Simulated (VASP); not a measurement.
# Fe2O3 (R-3c) in VASP: notebook

The runs below take Fe2O3 through single point, relaxation of cell and atoms, with BLYP+D3(BJ), PBE+D3(BJ), revPBE, RPBE.

All numbers are computed with VASP 6.6.1; they aren't measurements. Logs are shortened: lines on timing, memory, paths and dates and some standing lists are left out, and cuts for length are marked.

## (1) The cell of the first run

It takes space group R-3c (No. 167, trigonal). Conventional cell: a = 4.791 Å, b = 4.791 Å, c = 13.290 Å, α = 90.00°, β = 90.00°, γ = 120.00°. Within 2.6 Å of Fe (site symmetry 3) lie 6 O at 1.90 to 1.97 Å and 1 Fe at 2.55 Å. Within 2.5 Å of O (site symmetry 2) lie 4 Fe at 1.90 to 1.97 Å.

## (2) Single point, BLYP+D3(BJ), collinear spin, ferromagnetic start

INCAR

```
SYSTEM = Fe2O3
PREC = Accurate
ENCUT = 600
EDIFF = 1E-6
ISMEAR = -1
SIGMA = 0.05
LREAL = .False.
LASPH = .True.
NELM = 200
ALGO = Normal
ISIF = 2
LWAVE = .False.
LCHARG = .False.
ISPIN = 2
MAGMOM = 3 3 3 3 0 0 0 0 0 0
LORBIT = 11
LMAXMIX = 4
GGA = B5
ALDAX = 1.0
AGGAX = 1.0
AGGAC = 1.0
ALDAC = 0.0
IVDW = 12
VDW_S6 = 1.0
VDW_S8 = 2.6996
VDW_A1 = 0.4298
VDW_A2 = 4.2359
NBANDS = 49
GGA_COMPAT = .False.
```

KPOINTS

```
Automatic mesh
0
Gamma
  7 7 7
  0 0 0
```

POSCAR

```
Fe2O3
1.0
    2.3953039705      1.3829293922      4.4299055186
   -2.3953039705      1.3829293922      4.4299055186
    0.0000000000     -2.7658587844      4.4299055186
Fe O
4 6
Direct
    0.3460766046      0.3460766046      0.3460766046
    0.1539233954      0.1539233954      0.1539233954
    0.6539233954      0.6539233954      0.6539233954
    0.8460766046      0.8460766046      0.8460766046
    0.5634527567      0.2500000000      0.9365472433
    0.2500000000      0.9365472433      0.5634527567
    0.9365472433      0.5634527567      0.2500000000
    0.4365472433      0.7500000000      0.0634527567
    0.7500000000      0.0634527567      0.4365472433
    0.0634527567      0.4365472433      0.7500000000
```

Potentials or basis: VASP PAW PBE potentials, release 64 (Fe, O).

The run is started by

```bash
cat potpaw_PBE.64/Fe/POTCAR potpaw_PBE.64/O/POTCAR > POTCAR
mpirun -np 1 vasp_std > vasp.out
```

OUTCAR:

```text
SYSTEM = Fe2O3
   PREC = Accurate
   ENCUT = 600
   EDIFF = 1E-6
   ISMEAR = -1
   LREAL = .False.
   LASPH = .True.
   NELM = 200
   ISIF = 2
   ISPIN = 2
   LORBIT = 11
   GGA = B5
   IVDW = 12
 IVDW          = 12

 ion  position               nearest neighbor table
   1  0.346  0.346  0.346-   9 1.90  10 1.90   8 1.90   7 1.97   5 1.97   6 1.97   2 2.55   3 2.79
                             3 2.79   3 2.79
   2  0.154  0.154  0.154-   8 1.90  10 1.90   9 1.90   7 1.97   6 1.97   5 1.97   1 2.55   4 2.79
                             4 2.79   4 2.79
   3  0.654  0.654  0.654-   6 1.90   7 1.90   5 1.90  10 1.97   8 1.97   9 1.97   4 2.55   1 2.79
                             1 2.79   1 2.79
   4  0.846  0.846  0.846-   5 1.90   7 1.90   6 1.90  10 1.97   9 1.97   8 1.97   3 2.55   2 2.79
                             2 2.79   2 2.79
   5  0.563  0.250  0.937-   4 1.90   3 1.90   1 1.97   2 1.97
   6  0.250  0.937  0.563-   3 1.90   4 1.90   2 1.97   1 1.97
   7  0.937  0.563  0.250-   3 1.90   4 1.90   1 1.97   2 1.97
   8  0.437  0.750  0.063-   2 1.90   1 1.90   3 1.97   4 1.97
   9  0.750  0.063  0.437-   1 1.90   2 1.90   4 1.97   3 1.97
  10  0.063  0.437  0.750-   1 1.90   2 1.90   3 1.97   4 1.97

  LATTYP: Found a trigonal (rhomboedric) cell.
 ALAT       =     5.2224551428
 COS(alpha) =     0.5792716010

  Lattice vectors:

 A1 = (   2.3953039705,   1.3829293922,   4.4299055186)
 A2 = (  -2.3953039705,   1.3829293922,   4.4299055186)
 A3 = (   0.0000000000,  -2.7658587844,   4.4299055186)

Analysis of symmetry for initial positions (statically):
=====================================================================
 Subroutine PRICEL returns:
 Original cell was already a primitive cell.

 Routine SETGRP: Setting up the symmetry group for a
 trigonal (rhombohedral) supercell.

 Subroutine GETGRP returns: Found 12 space group operations
 (whereof  6 operations were pure point group operations)
 out of a pool of 12 trial point group operations.

The static configuration has the point symmetry S_6 .
 The point group associated with its full space group is D_3d.

Analysis of symmetry for dynamics (positions and initial velocities):
=====================================================================
 Subroutine PRICEL returns:
 Original cell was already a primitive cell.

 Routine SETGRP: Setting up the symmetry group for a
 trigonal (rhombohedral) supercell.

 Subroutine GETGRP returns: Found 12 space group operations
 (whereof  6 operations were pure point group operations)
 out of a pool of 12 trial point group operations.

The dynamic configuration has the point symmetry S_6 .
 The point group associated with its full space group is D_3d.

Analysis of structural, dynamic, and magnetic symmetry:
=====================================================================
 Subroutine PRICEL returns:
 Original cell was already a primitive cell.

 Routine SETGRP: Setting up the symmetry group for a
 trigonal (rhombohedral) supercell.

 Subroutine GETGRP returns: Found 12 space group operations
 (whereof  6 operations were pure point group operations)
 out of a pool of 12 trial point group operations.

The overall configuration has the point symmetry S_6 .
 The point group associated with its full space group is D_3d.

 Subroutine INISYM returns: Found 12 space group operations
 (whereof  6 operations are pure point group operations),
 and found     1 'primitive' translations

----------------------------------------------------------------------------------------

                                     Primitive cell

  volume of cell :      88.0453

  direct lattice vectors                    reciprocal lattice vectors
     2.395303971  1.382929392  4.429905519     0.208741774  0.120517119  0.075246150
    -2.395303971  1.382929392  4.429905519    -0.208741774  0.120517119  0.075246150
     0.000000000 -2.765858784  4.429905519     0.000000000 -0.241034239  0.075246150

  length of vectors
     5.222455143  5.222455143  5.222455143     0.252506410  0.252506410  0.252506410

  position of ions in fractional coordinates (direct lattice)
     0.346076605  0.346076605  0.346076605
     0.153923395  0.153923395  0.153923395
     0.653923395  0.653923395  0.653923395
     0.846076605  0.846076605  0.846076605
[... 86 lines left out ...]
   LNONCOLLINEAR =      F non collinear calculations
   LSORBIT =      F    spin-orbit coupling
   LASPH  =      T    aspherical Exc in radial PAW
   ENCUT  =  600.0 eV  44.10 Ry    6.64 a.u.  10.43 10.43 10.43*2*pi/ulx,y,z
   NELM   =    200;   NELMIN=  2; NELMDL= -5     # of ELM steps
   EDIFF  = 0.1E-05   stopping-criterion for ELM
   LREAL  =      F    real-space projection
   EDIFFG = 0.1E-04   stopping-criterion for IOM
   NSW    =      0    number of steps for IOM
   IBRION =     -1    ionic relax: 0-MD 1-quasi-New 2-CG
   NFREE  =      0    steps in history (QN), initial steepest desc. (CG)
   ISIF   =      2    stress and relaxation
   ISYM   =      2    0-nonsym 1-usesym 2-fastsym
   POTIM  = 0.5000    time-step for ionic-motion
   TEBEG  =    0.0;   TEEND  =   0.0 temperature during run
   PSTRESS=    0.0 pullay stress
   NELECT =      68.0000    total number of electrons
   NUPDOWN=      -1.0000    fix difference up-down
   EMIN   =  10.00;   EMAX   =-10.00  energy-range for DOS
   EFERMI =   0.00;   METHOD = LEGACY
   ISMEAR =    -1;   SIGMA  =   0.05  broadening in eV -4-tet -1-fermi 0-gaus
   EFERMI_NEDOS =   21; number of points for ismear=-14 and -15
   IALGO  =     38    algorithm
   IMIX   =      4    mixing-type and parameters
     AMIX     =   0.40;   BMIX     =  1.00
     AMIX_MAG =   1.60;   BMIX_MAG =  1.00
  volume/ion in A,a.u.               =       8.80        59.42
  Fermi-wavevector in a.u.,A,eV,Ry     =   1.502020  2.838406 30.695611  2.256064
  Thomas-Fermi vector in A             =   2.613315
   LORBIT       =     11    0 simple, 1 ext, 2 COOP (PROOUT), +10 PAW based schemes
   GGA     = B5    functional components
   LHFCALC =     F    Hartree Fock is set to
   AEXX    =    0.0000 exact exchange contribution
   IVDW    =    12    specifies the selected vdW correction
   LEPSILON=     F    determine dielectric tensor
   LRPA    =     F    only Hartree local field effects (RPA)
 spin polarized calculation
  energy-cutoff  :      600.00
  volume of cell :       88.05
 maximum number of plane-waves:      2975
 NGX is ok and might be reduce to    42

 number of electron      67.9999999 magnetization      11.1353604

 number of electron      68.0000003 magnetization       4.0001541

 Free energy of the ion-electron system (eV)
  ---------------------------------------------------
  ext. energy  EPLUGINS =         0.00000000
  ---------------------------------------------------
  free energy    TOTEN  =       -70.31040178 eV

  energy without entropy =      -70.23829112  energy(sigma->0) =      -70.27434645

 E-fermi :   5.7698     XC(G=0): -11.8461

 val. band max:        5.7692233527   @ k =  -0.2857   0.1429   0.0000
 cond. band min:       5.7717362372   @ k =   0.4286   0.4286  -0.0000
 fundamental gap:      0.0025128845
 Fermi energy:         5.7697826999

 spin component 1

 k-point     1 :       0.0000    0.0000    0.0000
  band No.  band energies     occupation
      1     -15.1159      1.00000
      2     -13.2595      1.00000
      3     -13.2595      1.00000
      4     -13.2590      1.00000
      5     -13.1116      1.00000
      6     -13.1116      1.00000
[... 1165 lines left out ...]
     45      13.5113      0.00000
     46      15.7299      0.00000

 [... further k-points ...]

 spin component 2

 k-point     1 :       0.0000    0.0000    0.0000
  band No.  band energies     occupation
      1     -15.0467      1.00000
      2     -13.1890      1.00000
      3     -13.1862      1.00000
      4     -13.1862      1.00000
      5     -13.0403      1.00000
      6     -13.0403      1.00000
[... 1165 lines left out ...]
     45      13.6531      0.00000
     46      15.8636      0.00000

 [... further k-points ...]

 [bands above 46 left out]

------------------------ aborting loop because EDIFF is reached ----------------------------------------

 Edisp (eV)   -4.05330

 E8    (eV) :    -2.7412

  FORCE on cell =-STRESS in cart. coord.  units (eV):
  Direction    XX          YY          ZZ          XY          YZ          ZX
  --------------------------------------------------------------------------------------
  -------------------------------------------------------------------------------------
  Total       0.82394     0.82394     0.81448     0.00000     0.00000    -0.00000
  in kB      14.99341    14.99341    14.82125     0.00000     0.00000    -0.00000
  external pressure =       14.94 kB  Pullay stress =        0.00 kB

 VOLUME and BASIS-vectors are now :
 -----------------------------------------------------------------------------
  energy-cutoff  :      600.00
  volume of cell :       88.05
      direct lattice vectors                 reciprocal lattice vectors
     2.395303971  1.382929392  4.429905519     0.208741774  0.120517119  0.075246150
    -2.395303971  1.382929392  4.429905519    -0.208741774  0.120517119  0.075246150
     0.000000000 -2.765858784  4.429905519     0.000000000 -0.241034239  0.075246150

 POSITION                                       TOTAL-FORCE (eV/Angst)
 -----------------------------------------------------------------------------------
      0.00000      0.00000      4.59926        -0.000000     -0.000000      0.034171
      0.00000      0.00000      2.04560        -0.000000     -0.000000     -0.034171
      0.00000      0.00000      8.69046        -0.000000     -0.000000     -0.034171
      0.00000      0.00000     11.24412        -0.000000     -0.000000      0.034171
      0.75081     -1.46541      7.75233         0.005210      0.009023     -0.000000
     -1.64449      0.08248      7.75233         0.005210     -0.009023     -0.000000
      0.89367      1.38293      7.75233        -0.010419     -0.000000     -0.000000
     -0.75081      1.46541      5.53738        -0.005210     -0.009023     -0.000000
      1.64449     -0.08248      5.53738        -0.005210      0.009023     -0.000000
     -0.89367     -1.38293      5.53738         0.010419     -0.000000     -0.000000
 -----------------------------------------------------------------------------------
    total drift:                                0.000000     -0.000000      0.000000

  FREE ENERGIE OF THE ION-ELECTRON SYSTEM (eV)
  ---------------------------------------------------
  free  energy   TOTEN  =       -74.3637048645 eV

  energy  without entropy=      -74.2915941989  energy(sigma->0) =      -74.32764953

 total charge

# of ion       s       p       d       tot
------------------------------------------
    1        0.399   0.633   6.305   7.338
    2        0.399   0.633   6.305   7.338
    3        0.399   0.633   6.305   7.338
    4        0.399   0.633   6.305   7.338
    5        1.552   3.472   0.000   5.024
    6        1.552   3.472   0.000   5.024
    7        1.552   3.472   0.000   5.024
    8        1.552   3.472   0.000   5.024
    9        1.552   3.472   0.000   5.024
   10        1.552   3.472   0.000   5.024
--------------------------------------------------
tot         10.909  23.365  25.220  59.494

 magnetization (x)

# of ion       s       p       d       tot
------------------------------------------
    1        0.006   0.009   0.916   0.931
    2        0.006   0.009   0.916   0.931
    3        0.006   0.009   0.916   0.931
    4        0.006   0.009   0.916   0.931
    5        0.000   0.035   0.000   0.035
    6        0.000   0.035   0.000   0.035
    7        0.000   0.035   0.000   0.035
    8        0.000   0.035   0.000   0.035
    9        0.000   0.035   0.000   0.035
   10        0.000   0.035   0.000   0.035
--------------------------------------------------
tot          0.026   0.242   3.664   3.932
```

Run time: 8.9 min. Hardware: 1 thread of AMD EPYC 9R14 (Zen 4), shared host; peak memory 0.51 GiB.

What came out:

| Property | Result |
| --- | --- |
| Free energy | -74.3637 eV |
| Pressure | 1.5 GPa |
| Largest force | 0.034 eV/Å |
| Band gap on the k mesh | zero (filled and empty bands overlap) |
| Net moment | 4.00 μB per cell |
| Site moments | Fe +0.93; O +0.04 μB |
| Valence electrons inside the program's atomic spheres | Fe 7.34; O 5.02 |
| Dispersion energy per atom | -0.405 eV |

Forces on the atoms (eV/Å):
```
Fe   0.000  0.000  0.034
Fe   0.000  0.000 -0.034
Fe   0.000  0.000 -0.034
Fe   0.000  0.000  0.034
O    0.005  0.009  0.000
O    0.005 -0.009  0.000
O   -0.010  0.000  0.000
O   -0.005 -0.009  0.000
O   -0.005  0.009  0.000
O    0.010  0.000  0.000
```

Caveat: the PAW data sets were made with another functional, which shifts forces and pressure a little; semilocal functionals often make such compounds metallic where correlation or magnetic order opens a gap, which also shifts bond lengths; the run started ferromagnetic, and an antiferromagnetic order may lie lower in energy. With open d or f shells a metallic result of BLYP can be an artefact of self-interaction; +U or a hybrid may open a gap.

## (3) Single point, PBE+D3(BJ), collinear spin, ferromagnetic start

This run uses another cell than the first one, of 8.63 Å³/atom.

INCAR

```
ALGO = Normal ; EDIFF = 1E-6
ENCUT = 600 ; GGA = PE
GGA_COMPAT = F ; ISIF = 2
ISMEAR = -1 ; ISPIN = 2
IVDW = 12 ; LASPH = T
LCHARG = F ; LMAXMIX = 4
LORBIT = 11 ; LREAL = F
LWAVE = F ; MAGMOM = 3 3 3 3 0 0 0 0 0 0
NBANDS = 49 ; NELM = 200
PREC = Accurate ; SIGMA = 0.05
```

KPOINTS

```
k-points
0
Gamma
  7 7 7
```

POSCAR

```
Fe2O3
1.0
    2.3745375509      1.3709398942      4.4176573704
   -2.3745375509      1.3709398942      4.4176573704
    0.0000000000     -2.7418797885      4.4176573704
Fe O
4 6
Direct
    0.3454711083      0.3454711083      0.3454711083
    0.1545288917      0.1545288917      0.1545288917
    0.6545288917      0.6545288917      0.6545288917
    0.8454711083      0.8454711083      0.8454711083
    0.5637280069      0.2500000000      0.9362719931
    0.2500000000      0.9362719931      0.5637280069
    0.9362719931      0.5637280069      0.2500000000
    0.4362719931      0.7500000000      0.0637280069
    0.7500000000      0.0637280069      0.4362719931
    0.0637280069      0.4362719931      0.7500000000
```

Potentials or basis: VASP PAW PBE potentials, release 64 (Fe, O).

The run is started by

```bash
cat potpaw_PBE.64/Fe/POTCAR potpaw_PBE.64/O/POTCAR > POTCAR
mpirun -np 1 vasp_std > vasp.out
```

It took 6.8 min on 1 thread of Intel Xeon 6975P-C (Granite Rapids), shared host; peak memory 0.53 GiB.

It converged, with:

| Quantity | Value |
| --- | --- |
| Free energy | -76.5949 eV |
| Pressure | 1.5 GPa |
| Largest force | 0.040 eV/Å |
| Band gap on the k mesh | zero (filled and empty bands overlap) |
| Net moment | 4.00 μB per cell |
| Site moments | Fe +0.94; O +0.03 μB |
| Valence electrons inside the program's atomic spheres | Fe 7.41; O 5.02 |
| Dispersion energy per atom | -0.196 eV |

Forces in eV/Å, atoms in the order of the input:
```
Fe   0.000  0.000  0.040
Fe   0.000  0.000 -0.040
Fe   0.000  0.000 -0.040
Fe   0.000  0.000  0.040
O    0.010  0.017  0.000
O    0.010 -0.017  0.000
O   -0.020  0.000  0.000
O   -0.010 -0.017  0.000
O   -0.010  0.017  0.000
O    0.020  0.000  0.000
```

Levels at points of the mesh, in eV from the Fermi level:
Spin up:
```
           k point  band 33  band 34  band 35  band 36  band 37  band 38  band 39  band 40
(0.00, 0.00, 0.00)    -1.01    -0.59    -0.54    -0.54     0.47     0.47     0.63     0.63
```
Spin down:
| k point | band 30 | band 31 | band 32 | band 33 | band 34 | band 35 |
| --- | --- | --- | --- | --- | --- | --- |
| (0.00, 0.00, 0.00) | -0.68 | -0.68 | -0.33 | 0.31 | 0.31 | 0.46 |

Caveat: semilocal functionals often make such compounds metallic where correlation or magnetic order opens a gap, which also shifts bond lengths; the run started ferromagnetic, and an antiferromagnetic order may lie lower in energy.

(Part 1 of 2 ends here.)
